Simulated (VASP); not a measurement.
# BP: single point with LDA

The system is BP.

```xyz
2
Lattice="0.0000 2.2068 2.2068 2.2068 0.0000 2.2068 2.2068 2.2068 0.0000" Properties=species:S:1:pos:R:3 pbc="T T T"
B     0.0000    0.0000    0.0000
P     1.1034    1.1034    1.1034
```

| Property | Result |
| --- | --- |
| Program | VASP 6.6.1 |
| Task | single point |
| Functional | LDA |
| Potentials or basis | VASP PAW LDA potentials, release 64 (B, P) |
| Cutoff | 500 eV |
| k mesh | 8 × 8 × 8 |
| Occupations | gaussian, width 0.01 eV |
| Spin | no spin polarisation |
| Dipole correction | no |
| Further INCAR settings | ALGO = Normal; EDIFF = 1e-06; NBANDS = 11 |

```
Pressure               : 9.9 GPa
Band gap on the k mesh : 1.13 eV (least direct gap 3.52 eV)
```

Levels at points of the mesh, in eV from the valence-band top:
```
           k point  band 2  band 3  band 4  band 5  band 6  band 7
(0.00, 0.00, 0.00)    0.00    0.00    0.00    3.52    3.52    3.52
(0.50, 0.00, 0.00)   -9.62   -1.85   -1.85    4.30    4.74    4.74
(0.50, 0.50, 0.00)   -8.92   -4.41   -4.41    1.14    1.49   12.79
```

Wall time 2.6 s on 1 thread of Intel Xeon 8481C (shared host), peak memory 0.12 GiB.

Caveat: the cell stands under pressure. A k mesh can miss the band edges.
